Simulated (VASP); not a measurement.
# CoSi (P2_13) in VASP: electric field gradients with PBE

Aim: the electric field gradients of CoSi with PBE.

All numbers are computed with VASP 6.6.1; they aren't measurements. Logs are shortened: lines on timing, memory, paths and dates and some standing lists are left out, and cuts for length are marked.

### Step 1. The cell of the first run

The structure is cubic, space group P2_13 (No. 198). The conventional cell has a = 4.431 Å, b = 4.431 Å, c = 4.431 Å, α = 90.00°, β = 90.00°, γ = 90.00°. Within 3.1 Å of Co (site symmetry 3) lie 7 Si at 2.32 to 2.43 Å and 6 Co at 2.72 Å. Within 3.1 Å of Si (site symmetry 3) lie 7 Co at 2.32 to 2.43 Å and 6 Si at 2.74 Å.

### Step 2. Electric field gradients, PBE

File INCAR:

```
  PREC = Accurate
  ENCUT = 520
  EDIFF = 1E-8
  ISMEAR = 0
  SIGMA = 0.05
  LREAL = False
  LASPH = True
  NELM = 80
  ALGO = Normal
  ISIF = 2
  LWAVE = False
  LCHARG = False
  GGA = PE
  LEFG = True
  NBANDS = 36
```

File KPOINTS:

```
Automatic mesh
0
Gamma
  8 8 8
```

File POSCAR:

```
CoSi
1.0
    4.4307937177      0.0000000000      0.0000000000
    0.0000000000      4.4307937177      0.0000000000
    0.0000000000      0.0000000000      4.4307937177
Co Si
4 4
Direct
    0.1450289809      0.1450289809      0.1450289809
    0.3549710191      0.8549710191      0.6450289809
    0.6450289809      0.3549710191      0.8549710191
    0.8549710191      0.6450289809      0.3549710191
    0.8431659221      0.8431659221      0.8431659221
    0.6568340779      0.1568340779      0.3431659221
    0.3431659221      0.6568340779      0.1568340779
    0.1568340779      0.3431659221      0.6568340779
```

Potentials or basis: VASP PAW PBE potentials, release 64 (Co, Si).

Started as:

```bash
$ cat potpaw_PBE.64/Co/POTCAR potpaw_PBE.64/Si/POTCAR > POTCAR
$ mpirun -np 1 vasp_std > vasp.out
```

OUTCAR:

```text
PREC = Accurate
   ENCUT = 520
   EDIFF = 1E-8
   ISMEAR = 0
   LREAL = False
   LASPH = True
   NELM = 80
   ISIF = 2
   GGA = PE

 ion  position               nearest neighbor table
   1  0.145  0.145  0.145-   5 2.32   6 2.34   7 2.34   8 2.34   7 2.43   8 2.43   6 2.43   3 2.72
                             4 2.72   2 2.72   2 2.72   4 2.72   3 2.72
   2  0.355  0.855  0.645-   6 2.32   5 2.34   7 2.34   8 2.34   7 2.43   8 2.43   5 2.43   1 2.72
                             1 2.72   3 2.72   3 2.72   4 2.72   4 2.72
   3  0.645  0.355  0.855-   7 2.32   6 2.34   5 2.34   8 2.34   8 2.43   6 2.43   5 2.43   1 2.72
                             4 2.72   2 2.72   2 2.72   4 2.72   1 2.72
   4  0.855  0.645  0.355-   8 2.32   6 2.34   7 2.34   5 2.34   6 2.43   5 2.43   7 2.43   1 2.72
                             3 2.72   2 2.72   1 2.72   2 2.72   3 2.72
   5  0.843  0.843  0.843-   1 2.32   2 2.34   3 2.34   4 2.34   3 2.43   4 2.43   2 2.43   6 2.74
                             7 2.74   8 2.74   6 2.74   8 2.74   7 2.74
   6  0.657  0.157  0.343-   2 2.32   1 2.34   3 2.34   4 2.34   3 2.43   4 2.43   1 2.43   8 2.74
                             5 2.74   5 2.74   7 2.74   7 2.74   8 2.74
   7  0.343  0.657  0.157-   3 2.32   2 2.34   1 2.34   4 2.34   4 2.43   2 2.43   1 2.43   8 2.74
                             5 2.74   8 2.74   6 2.74   6 2.74   5 2.74
   8  0.157  0.343  0.657-   4 2.32   2 2.34   3 2.34   1 2.34   2 2.43   1 2.43   3 2.43   7 2.74
                             5 2.74   7 2.74   5 2.74   6 2.74   6 2.74

  LATTYP: Found a simple cubic cell.
 ALAT       =     4.4307937177

  Lattice vectors:

 A1 = (   4.4307937177,   0.0000000000,   0.0000000000)
 A2 = (   0.0000000000,   4.4307937177,   0.0000000000)
 A3 = (   0.0000000000,   0.0000000000,   4.4307937177)

Analysis of symmetry for initial positions (statically):
=====================================================================
 Subroutine PRICEL returns:
 Original cell was already a primitive cell.

 Routine SETGRP: Setting up the symmetry group for a
 simple cubic supercell.

 Subroutine GETGRP returns: Found 12 space group operations
 (whereof  3 operations were pure point group operations)
 out of a pool of 48 trial point group operations.

The static configuration has the point symmetry C_3 .
 The point group associated with its full space group is T   .

Analysis of symmetry for dynamics (positions and initial velocities):
=====================================================================
 Subroutine PRICEL returns:
 Original cell was already a primitive cell.

 Routine SETGRP: Setting up the symmetry group for a
 simple cubic supercell.

 Subroutine GETGRP returns: Found 12 space group operations
 (whereof  3 operations were pure point group operations)
 out of a pool of 48 trial point group operations.

The dynamic configuration has the point symmetry C_3 .
 The point group associated with its full space group is T   .

 Subroutine INISYM returns: Found 12 space group operations
 (whereof  3 operations are pure point group operations),
 and found     1 'primitive' translations

----------------------------------------------------------------------------------------

                                     Primitive cell

  volume of cell :      86.9850

  direct lattice vectors                    reciprocal lattice vectors
     4.430793718  0.000000000  0.000000000     0.225693197  0.000000000  0.000000000
     0.000000000  4.430793718  0.000000000     0.000000000  0.225693197  0.000000000
     0.000000000  0.000000000  4.430793718     0.000000000  0.000000000  0.225693197

  length of vectors
     4.430793718  4.430793718  4.430793718     0.225693197  0.225693197  0.225693197

  position of ions in fractional coordinates (direct lattice)
     0.145028981  0.145028981  0.145028981
     0.354971019  0.854971019  0.645028981
     0.645028981  0.354971019  0.854971019
     0.854971019  0.645028981  0.354971019
     0.843165922  0.843165922  0.843165922
     0.656834078  0.156834078  0.343165922
     0.343165922  0.656834078  0.156834078
     0.156834078  0.343165922  0.656834078

[... 92 lines left out ...]
   PSTRESS=    0.0 pullay stress
   NELECT =      52.0000    total number of electrons
   NUPDOWN=      -1.0000    fix difference up-down
   EMIN   =  10.00;   EMAX   =-10.00  energy-range for DOS
   EFERMI =   0.00;   METHOD = LEGACY
   ISMEAR =     0;   SIGMA  =   0.05  broadening in eV -4-tet -1-fermi 0-gaus
   EFERMI_NEDOS =   21; number of points for ismear=-14 and -15
   IALGO  =     38    algorithm
   IMIX   =      4    mixing-type and parameters
     AMIX     =   0.40;   BMIX     =  1.00
     AMIX_MAG =   1.60;   BMIX_MAG =  1.00
  volume/ion in A,a.u.               =      10.87        73.38
  Fermi-wavevector in a.u.,A,eV,Ry     =   1.379096  2.606113 25.876989  1.901905
  Thomas-Fermi vector in A             =   2.504097
   LORBIT       =      0    0 simple, 1 ext, 2 COOP (PROOUT), +10 PAW based schemes
   GGA     = PE    functional components
   LHFCALC =     F    Hartree Fock is set to
   AEXX    =    0.0000 exact exchange contribution
   IVDW    =     0    specifies the selected vdW correction
   LEPSILON=     F    determine dielectric tensor
   LRPA    =     F    only Hartree local field effects (RPA)
 non-spin polarized calculation
 Gauss-broadening in eV      SIGMA  =   0.05
  energy-cutoff  :      520.00
  volume of cell :       86.99
 maximum number of plane-waves:      2360
 NGX is ok and might be reduce to    36
   NGX = 17   NGY = 17   NGZ = 17

 number of electron      52.0000004 magnetization

 Free energy of the ion-electron system (eV)
  ---------------------------------------------------
  ext. energy  EPLUGINS =         0.00000000
  ---------------------------------------------------
  free energy    TOTEN  =       -54.74883890 eV

  energy without entropy =      -54.74669938  energy(sigma->0) =      -54.74776914

 E-fermi :  12.1028     XC(G=0): -12.8671

 val. band max:       12.1023651332   @ k =   0.5000   0.5000   0.3750
 cond. band min:      12.2408868147   @ k =   0.3750   0.3750   0.3750
 fundamental gap:      0.1385216814
 Fermi energy:        12.1027663283

 k-point     1 :       0.0000    0.0000    0.0000
  band No.  band energies     occupation
      1      -1.5639      2.00000
      2       3.9302      2.00000
      3       3.9302      2.00000
      4       3.9302      2.00000
      5       6.6307      2.00000
      6       6.6307      2.00000
[... 925 lines left out ...]
     35      16.9450      0.00000
     36      17.7546      0.00000

 [... further k-points ...]

------------------------ aborting loop because EDIFF is reached ----------------------------------------

  FORCE on cell =-STRESS in cart. coord.  units (eV):
  Direction    XX          YY          ZZ          XY          YZ          ZX
  --------------------------------------------------------------------------------------
  -------------------------------------------------------------------------------------
  Total       -0.0669891     -0.0669891     -0.0669891      0.0000000      0.0000000      0.0000000
  in kB       -1.2338726     -1.2338726     -1.2338726      0.0000000      0.0000000      0.0000000
  external PRESSURE =      -1.2338726 kB  Pullay stress =       0.0000000 kB

 VOLUME and BASIS-vectors are now :
 -----------------------------------------------------------------------------
  energy-cutoff  :      520.00
  volume of cell :       86.99
      direct lattice vectors                 reciprocal lattice vectors
     4.430793718  0.000000000  0.000000000     0.225693197  0.000000000  0.000000000
     0.000000000  4.430793718  0.000000000     0.000000000  0.225693197  0.000000000
     0.000000000  0.000000000  4.430793718     0.000000000  0.000000000  0.225693197

 POSITION                                       TOTAL-FORCE (eV/Angst)
 -----------------------------------------------------------------------------------
      0.64259      0.64259      0.64259         0.000988      0.000988      0.000988
      1.57280      3.78820      2.85799        -0.000988     -0.000988      0.000988
      2.85799      1.57280      3.78820         0.000988     -0.000988     -0.000988
      3.78820      2.85799      1.57280        -0.000988      0.000988     -0.000988
      3.73589      3.73589      3.73589         0.002116      0.002116      0.002116
      2.91030      0.69490      1.52050        -0.002116     -0.002116      0.002116
      1.52050      2.91030      0.69490         0.002116     -0.002116     -0.002116
      0.69490      1.52050      2.91030        -0.002116      0.002116     -0.002116
 -----------------------------------------------------------------------------------
    total drift:                               -0.000000      0.000000      0.000000

  FREE ENERGIE OF THE ION-ELECTRON SYSTEM (eV)
  ---------------------------------------------------
  free  energy   TOTEN  =       -54.7488389047 eV

  energy  without entropy=      -54.7466993779  energy(sigma->0) =      -54.74776914

 Electric field gradients (V/A^2)
---------------------------------------------------------------------
 ion       V_xx      V_yy      V_zz      V_xy      V_xz      V_yz
---------------------------------------------------------------------
   1       0.000    -0.000     0.000    -1.208    -1.208    -1.208
   2       0.000    -0.000     0.000    -1.208     1.208     1.208
   3       0.000    -0.000     0.000     1.208     1.208    -1.208
   4       0.000    -0.000     0.000     1.208    -1.208     1.208
   5      -0.000    -0.000     0.000   -12.286   -12.286   -12.286
   6       0.000    -0.000    -0.000   -12.286    12.286    12.286
   7      -0.000    -0.000     0.000    12.286    12.286   -12.286
   8      -0.000    -0.000    -0.000    12.286   -12.286    12.286
---------------------------------------------------------------------

 Electric field gradients after diagonalization (V/A^2)
 (convention: |V_zz| > |V_xx| > |V_yy|)
----------------------------------------------------------------------
 ion       V_xx      V_yy      V_zz     asymmetry (V_yy - V_xx)/ V_zz
----------------------------------------------------------------------
   1       1.208     1.208    -2.415       0.000
   2       1.208     1.208    -2.415       0.000
   3       1.208     1.208    -2.415       0.000
   4       1.208     1.208    -2.415       0.000
   5      12.286    12.286   -24.571       0.000
   6      12.286    12.286   -24.571       0.000
   7      12.286    12.286   -24.571       0.000
   8      12.286    12.286   -24.571       0.000
----------------------------------------------------------------------

           NMR quadrupolar parameters

 Cq : quadrupolar parameter    Cq=e*Q*V_zz/h
 eta: asymmetry parameters     (V_yy - V_xx)/ V_zz
 Q  : nuclear electric quadrupole moment in mb (millibarn)
----------------------------------------------------------------------
 ion       Cq(MHz)       eta       Q (mb)
----------------------------------------------------------------------
   1      -0.006       0.000       1.000
   2      -0.006       0.000       1.000
   3      -0.006       0.000       1.000
   4      -0.006       0.000       1.000
   5      -0.059       0.000       1.000
   6      -0.059       0.000       1.000
   7      -0.059       0.000       1.000
   8      -0.059       0.000       1.000
----------------------------------------------------------------------
```

Wall time 3.9 min (1 thread of Intel Xeon 8259CL, shared host); peak memory 0.27 GiB.

Results:

* Free energy: -54.7488 eV
* Pressure: -0.1 GPa
* Largest force: 0.004 eV/Å
* Band gap on the k mesh: zero (bands 26 and 27 overlap by 0.21 eV)
* Largest electric field gradient by atom: Co -2.4; Si -24.6 V/Å²

Forces on the atoms (eV/Å):
```
Co   0.001  0.001  0.001
Co  -0.001 -0.001  0.001
Co   0.001 -0.001 -0.001
Co  -0.001  0.001 -0.001
Si   0.002  0.002  0.002
Si  -0.002 -0.002  0.002
Si   0.002 -0.002 -0.002
Si  -0.002  0.002 -0.002
```

Electric field gradients, principal values (V/Å²):
| atom | least | middle | greatest (by size) |
| --- | --- | --- | --- |
| 1 Co | 1.208 | 1.208 | -2.415 |
| 2 Co | 1.208 | 1.208 | -2.415 |
| 3 Co | 1.208 | 1.208 | -2.415 |
| 4 Co | 1.208 | 1.208 | -2.415 |
| 5 Si | 12.286 | 12.286 | -24.571 |
| 6 Si | 12.286 | 12.286 | -24.571 |
| 7 Si | 12.286 | 12.286 | -24.571 |
| 8 Si | 12.286 | 12.286 | -24.571 |

Caveat: without QUAD_EFG the Cq values of the log hold for a quadrupole moment of 1 mb, not for the nuclei; the run has no spin polarisation. Spin polarisation is off, so any magnetic state and its effect on volume and gap are missing.

The gap in the log of VASP goes by the Fermi energy; the results here count the filled bands.